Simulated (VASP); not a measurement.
# TaW7S16 (a cell with a defect) in VASP: electric field gradients with PBE

Aim: the electric field gradients of TaW7S16 (a cell with a defect) with PBE.

All numbers are computed with VASP 6.6.1; they aren't measurements. Logs are shortened: lines on timing, memory, paths and dates and some standing lists are left out, and cuts for length are marked.

## (1) The cell of the first run

The cell holds a defect, 24 atoms: a = 6.360 Å, b = 6.360 Å, c = 12.500 Å, α = 90.00°, β = 90.00°, γ = 120.00°.

## (2) Electric field gradients, PBE

INCAR

```
ALGO = Normal
EDIFF = 1E-8
ENCUT = 520
GGA = PE
ISIF = 2
ISMEAR = -1
LASPH = T
LCHARG = F
LEFG = T
LREAL = Auto
LWAVE = F
NBANDS = 120
NELECT = 204.0
NELM = 80
PREC = Accurate
SIGMA = 0.01
```

KPOINTS

```
k-points
0
Gamma
  4 4 2
```

POSCAR

```
TaW7S16
1.0
    6.3600000000      0.0000000000      0.0000000000
   -3.1800000000      5.5079215680      0.0000000000
    0.0000000000      0.0000000000     12.5000000000
Ta W S
1 7 16
Direct
    0.1666666666      0.3333333334      0.2500000000
    0.1666666666      0.8333333334      0.2500000000
    0.6666666666      0.3333333334      0.2500000000
    0.6666666666      0.8333333334      0.2500000000
    0.3333333334      0.1666666666      0.7500000000
    0.3333333334      0.6666666666      0.7500000000
    0.8333333334      0.1666666666      0.7500000000
    0.8333333334      0.6666666666      0.7500000000
    0.1666666666      0.3333333334      0.6250000000
    0.1666666666      0.8333333334      0.6250000000
    0.6666666666      0.3333333334      0.6250000000
    0.6666666666      0.8333333334      0.6250000000
    0.3333333334      0.1666666666      0.1250000000
    0.3333333334      0.6666666666      0.1250000000
    0.8333333334      0.1666666666      0.1250000000
    0.8333333334      0.6666666666      0.1250000000
    0.1666666666      0.3333333334      0.8750000000
    0.1666666666      0.8333333334      0.8750000000
    0.6666666666      0.3333333334      0.8750000000
    0.6666666666      0.8333333334      0.8750000000
    0.3333333334      0.1666666666      0.3750000000
    0.3333333334      0.6666666666      0.3750000000
    0.8333333334      0.1666666666      0.3750000000
    0.8333333334      0.6666666666      0.3750000000
```

Potentials or basis: VASP PAW PBE potentials, release 64 (Ta_pv, W_sv, S).

The run is started by

```sh
$ cat potpaw_PBE.64/Ta_pv/POTCAR potpaw_PBE.64/W_sv/POTCAR potpaw_PBE.64/S/POTCAR > POTCAR
$ mpirun -np 1 vasp_std > vasp.out
```

OUTCAR:

```text
EDIFF = 1E-8
   ENCUT = 520
   GGA = PE
   ISIF = 2
   ISMEAR = -1
   LASPH = T
   LREAL = Auto
   NELECT = 204.0
   NELM = 80
   PREC = Accurate

 ion  position               nearest neighbor table
   1  0.167  0.333  0.250-  14 2.41  22 2.41  15 2.41  23 2.41  13 2.41  21 2.41   2 3.18   4 3.18
                             2 3.18   4 3.18   3 3.18   3 3.18
   2  0.167  0.833  0.250-  13 2.41  21 2.41  16 2.41  24 2.41  22 2.41  14 2.41   1 3.18   3 3.18
                             1 3.18   3 3.18   4 3.18   4 3.18
   3  0.667  0.333  0.250-  16 2.41  24 2.41  21 2.41  13 2.41  23 2.41  15 2.41   2 3.18   4 3.18
                             4 3.18   2 3.18   1 3.18   1 3.18
   4  0.667  0.833  0.250-  15 2.41  23 2.41  22 2.41  14 2.41  16 2.41  24 2.41   1 3.18   3 3.18
                             3 3.18   1 3.18   2 3.18   2 3.18
   5  0.333  0.167  0.750-  10 2.41  18 2.41  11 2.41  19 2.41   9 2.41  17 2.41   6 3.18   8 3.18
                             6 3.18   8 3.18   7 3.18   7 3.18
   6  0.333  0.667  0.750-   9 2.41  17 2.41  12 2.41  20 2.41  18 2.41  10 2.41   5 3.18   7 3.18
                             5 3.18   7 3.18   8 3.18   8 3.18
   7  0.833  0.167  0.750-  12 2.41  20 2.41  17 2.41   9 2.41  19 2.41  11 2.41   6 3.18   8 3.18
                             8 3.18   6 3.18   5 3.18   5 3.18
   8  0.833  0.667  0.750-  11 2.41  19 2.41  18 2.41  10 2.41  12 2.41  20 2.41   5 3.18   7 3.18
                             7 3.18   5 3.18   6 3.18   6 3.18
   9  0.167  0.333  0.625-   6 2.41   7 2.41   5 2.41
  10  0.167  0.833  0.625-   5 2.41   8 2.41   6 2.41
  11  0.667  0.333  0.625-   8 2.41   5 2.41   7 2.41
  12  0.667  0.833  0.625-   7 2.41   6 2.41   8 2.41
  13  0.333  0.167  0.125-   2 2.41   3 2.41   1 2.41
  14  0.333  0.667  0.125-   1 2.41   4 2.41   2 2.41
[... 8 lines left out ...]
  23  0.833  0.167  0.375-   4 2.41   1 2.41   3 2.41
  24  0.833  0.667  0.375-   3 2.41   2 2.41   4 2.41

  LATTYP: Found a hexagonal cell.
 ALAT       =     6.3600000000
 C/A-ratio  =     1.9654088050

  Lattice vectors:

 A1 = (   6.3600000000,   0.0000000000,   0.0000000000)
 A2 = (  -3.1800000000,   5.5079215680,   0.0000000000)
 A3 = (   0.0000000000,   0.0000000000,  12.5000000000)

Analysis of symmetry for initial positions (statically):
=====================================================================
 Subroutine PRICEL returns:
 Original cell was already a primitive cell.

 Routine SETGRP: Setting up the symmetry group for a
 hexagonal supercell.

 Subroutine GETGRP returns: Found 12 space group operations
 (whereof  2 operations were pure point group operations)
 out of a pool of 24 trial point group operations.

The static configuration has the point symmetry C_1h.
 The point group associated with its full space group is D_3h.

Analysis of symmetry for dynamics (positions and initial velocities):
=====================================================================
 Subroutine PRICEL returns:
 Original cell was already a primitive cell.

 Routine SETGRP: Setting up the symmetry group for a
 hexagonal supercell.

 Subroutine GETGRP returns: Found 12 space group operations
 (whereof  2 operations were pure point group operations)
 out of a pool of 24 trial point group operations.

The dynamic configuration has the point symmetry C_1h.
 The point group associated with its full space group is D_3h.

 Subroutine INISYM returns: Found 12 space group operations
 (whereof  2 operations are pure point group operations),
 and found     1 'primitive' translations

----------------------------------------------------------------------------------------

                                     Primitive cell

  volume of cell :     437.8798

  direct lattice vectors                    reciprocal lattice vectors
     6.360000000  0.000000000  0.000000000     0.157232704  0.090778344  0.000000000
    -3.180000000  5.507921568  0.000000000     0.000000000  0.181556688  0.000000000
     0.000000000  0.000000000 12.500000000     0.000000000  0.000000000  0.080000000

  length of vectors
[... 118 lines left out ...]
   TEBEG  =    0.0;   TEEND  =   0.0 temperature during run
   PSTRESS=    0.0 pullay stress
   NELECT =     204.0000    total number of electrons
   NUPDOWN=      -1.0000    fix difference up-down
   EMIN   =  10.00;   EMAX   =-10.00  energy-range for DOS
   EFERMI =   0.00;   METHOD = LEGACY
   ISMEAR =    -1;   SIGMA  =   0.01  broadening in eV -4-tet -1-fermi 0-gaus
   EFERMI_NEDOS =   21; number of points for ismear=-14 and -15
   IALGO  =     38    algorithm
   IMIX   =      4    mixing-type and parameters
     AMIX     =   0.40;   BMIX     =  1.00
     AMIX_MAG =   1.60;   BMIX_MAG =  1.00
  volume/ion in A,a.u.               =      18.24       123.12
  Fermi-wavevector in a.u.,A,eV,Ry     =   1.269112  2.398274 21.914157  1.610645
  Thomas-Fermi vector in A             =   2.402171
   LORBIT       =      0    0 simple, 1 ext, 2 COOP (PROOUT), +10 PAW based schemes
   GGA     = PE    functional components
   LHFCALC =     F    Hartree Fock is set to
   AEXX    =    0.0000 exact exchange contribution
   IVDW    =     0    specifies the selected vdW correction
   LEPSILON=     F    determine dielectric tensor
   LRPA    =     F    only Hartree local field effects (RPA)
 non-spin polarized calculation
  energy-cutoff  :      520.00
  volume of cell :      437.88
 maximum number of plane-waves:     11806
 NGX is ok and might be reduce to    48

 number of electron     204.0000027 magnetization

 Free energy of the ion-electron system (eV)
  ---------------------------------------------------
  ext. energy  EPLUGINS =         0.00000000
  ---------------------------------------------------
  free energy    TOTEN  =      -194.88489262 eV

  energy without entropy =     -194.88298299  energy(sigma->0) =     -194.88393781

 E-fermi :   6.2628     XC(G=0): -10.7299

 val. band max:        6.0730952081   @ k =   0.2500   0.2500   0.5000
 cond. band min:       6.2801101650   @ k =   0.2500   0.0000   0.5000
 fundamental gap:      0.2070149569
 Fermi energy:         6.2628033950

 k-point     1 :       0.0000    0.0000    0.0000
  band No.  band energies     occupation
      1     -67.8242      2.00000
      2     -67.8093      2.00000
      3     -67.8058      2.00000
      4     -67.8058      2.00000
      5     -67.7880      2.00000
      6     -67.7754      2.00000
[... 925 lines left out ...]
    113       9.1607      0.00000
    114       9.1728      0.00000
 [bands above 114 left out]

------------------------ aborting loop because EDIFF is reached ----------------------------------------

  FORCE on cell =-STRESS in cart. coord.  units (eV):
  Direction    XX          YY          ZZ          XY          YZ          ZX
  --------------------------------------------------------------------------------------
  -------------------------------------------------------------------------------------
  Total        0.0149961      0.0149961     -4.4256732      0.0000000      0.0000000      0.0000000
  in kB        0.0548698      0.0548698    -16.1932882      0.0000000      0.0000000      0.0000000
  external PRESSURE =      -5.3611829 kB  Pullay stress =       0.0000000 kB

 VOLUME and BASIS-vectors are now :
 -----------------------------------------------------------------------------
  energy-cutoff  :      520.00
  volume of cell :      437.88
      direct lattice vectors                 reciprocal lattice vectors
     6.360000000  0.000000000  0.000000000     0.157232704  0.090778344  0.000000000
    -3.180000000  5.507921568  0.000000000     0.000000000  0.181556688  0.000000000
     0.000000000  0.000000000 12.500000000     0.000000000  0.000000000  0.080000000

 POSITION                                       TOTAL-FORCE (eV/Angst)
 -----------------------------------------------------------------------------------
     -0.00000      1.83597      3.12500        -0.000000     -0.000000     -0.000000
     -1.59000      4.58993      3.12500         0.043225      0.024956     -0.000000
      3.18000      1.83597      3.12500        -0.000000     -0.049912     -0.000000
      1.59000      4.58993      3.12500        -0.043225      0.024956     -0.000000
      1.59000      0.91799      9.37500        -0.000761      0.000439     -0.000000
      0.00000      3.67195      9.37500        -0.000000     -0.000879     -0.000000
[... 16 lines left out ...]
      4.77000      0.91799      4.68750        -0.355738     -0.205385      0.351368
      3.18000      3.67195      4.68750        -0.000000      0.000000      0.076530
 -----------------------------------------------------------------------------------
    total drift:                               -0.000001      0.000001      0.000000

  FREE ENERGIE OF THE ION-ELECTRON SYSTEM (eV)
  ---------------------------------------------------
  free  energy   TOTEN  =      -194.8848926221 eV

  energy  without entropy=     -194.8829829885  energy(sigma->0) =     -194.88393781

 Electric field gradients (V/A^2)
---------------------------------------------------------------------
 ion       V_xx      V_yy      V_zz      V_xy      V_xz      V_yz
---------------------------------------------------------------------
   1      88.498    88.498  -176.996     0.000    -0.000     0.000
   2      92.794    62.643  -155.437    26.112    -0.000     0.000
   3      47.567   107.870  -155.437     0.000    -0.000     0.000
   4      92.794    62.643  -155.437   -26.112    -0.000     0.000
   5      73.981    74.050  -148.030     0.060     0.000    -0.000
   6      74.084    73.946  -148.030     0.000     0.000    -0.000
[... 16 lines left out ...]
  23       7.306    28.555   -35.861   -18.402    20.998    12.123
  24      22.906    22.907   -45.814     0.001    -0.000     0.000
---------------------------------------------------------------------

 Electric field gradients after diagonalization (V/A^2)
 (convention: |V_zz| > |V_xx| > |V_yy|)
----------------------------------------------------------------------
 ion       V_xx      V_yy      V_zz     asymmetry (V_yy - V_xx)/ V_zz
----------------------------------------------------------------------
   1      88.498    88.497  -176.996       0.000
   2     107.870    47.567  -155.437       0.388
   3     107.870    47.567  -155.437       0.388
   4     107.870    47.567  -155.437       0.388
   5      74.084    73.946  -148.030       0.001
   6      74.084    73.946  -148.030       0.001
[... 16 lines left out ...]
  23      39.179     9.611   -48.790       0.606
  24      22.907    22.906   -45.814       0.000
----------------------------------------------------------------------

           NMR quadrupolar parameters

 Cq : quadrupolar parameter    Cq=e*Q*V_zz/h
 eta: asymmetry parameters     (V_yy - V_xx)/ V_zz
 Q  : nuclear electric quadrupole moment in mb (millibarn)
----------------------------------------------------------------------
 ion       Cq(MHz)       eta       Q (mb)
----------------------------------------------------------------------
   1      -0.428       0.000       1.000
   2      -0.376       0.388       1.000
   3      -0.376       0.388       1.000
   4      -0.376       0.388       1.000
   5      -0.358       0.001       1.000
   6      -0.358       0.001       1.000
[... 16 lines left out ...]
  23      -0.118       0.606       1.000
  24      -0.111       0.000       1.000
----------------------------------------------------------------------
```

It took 19 min on 1 thread of Intel Xeon Platinum 8488C (Sapphire Rapids), shared host; peak memory 0.65 GiB.

What came out:

```yaml
Free_energy: -194.8849 eV
Largest_force: 0.541 eV/Å
Largest_electric_field_gradient_by_atom: Ta -177.0; W -155.4, -148.0, -146.0 (each value once); S -41.9, -40.6, -48.8, -45.8 (each value once) V/Å²
```

Forces on the atoms (eV/Å):
```
Ta   0.000  0.000  0.000
W    0.043  0.025  0.000
W    0.000 -0.050  0.000
W   -0.043  0.025  0.000
W   -0.001  0.000  0.000
W    0.000 -0.001  0.000
W    0.001  0.000  0.000
W    0.000  0.000  0.000
S    0.000  0.000 -0.019
S    0.009  0.005 -0.022
S    0.000 -0.010 -0.022
S   -0.009  0.005 -0.022
S    0.356 -0.205 -0.351
S    0.000  0.411 -0.351
S   -0.356 -0.205 -0.351
S    0.000  0.000 -0.077
S    0.000  0.000  0.019
S    0.009  0.005  0.022
S    0.000 -0.010  0.022
S   -0.009  0.005  0.022
S    0.356 -0.205  0.351
S    0.000  0.411  0.351
S   -0.356 -0.205  0.351
S    0.000  0.000  0.077
```

Electric field gradients, principal values (V/Å²):
```tsv
atom	least	middle	greatest (by size)
1 Ta	88.497	88.498	-176.996
2 W	47.567	107.870	-155.437
3 W	47.567	107.870	-155.437
4 W	47.567	107.870	-155.437
5 W	73.946	74.084	-148.030
6 W	73.946	74.084	-148.030
7 W	73.946	74.084	-148.030
8 W	73.021	73.022	-146.043
9 S	20.967	20.969	-41.936
10 S	20.232	20.327	-40.559
11 S	20.232	20.327	-40.559
12 S	20.233	20.326	-40.559
13 S	9.610	39.180	-48.790
14 S	9.611	39.179	-48.790
15 S	9.611	39.179	-48.790
16 S	22.906	22.907	-45.814
17 S	20.967	20.969	-41.936
18 S	20.232	20.327	-40.559
19 S	20.232	20.327	-40.559
20 S	20.233	20.326	-40.559
21 S	9.610	39.180	-48.790
22 S	9.611	39.179	-48.790
23 S	9.611	39.179	-48.790
24 S	22.906	22.907	-45.814
```

Caveat: the cell carries a net charge on a neutralising background, which shifts energy and pressure; the cell is charged against a uniform background, so pressure and absolute levels hang on convention; without QUAD_EFG the Cq values of the log hold for a quadrupole moment of 1 mb, not for the nuclei; spin-orbit coupling is left out, which moves the levels of the heavy elements.
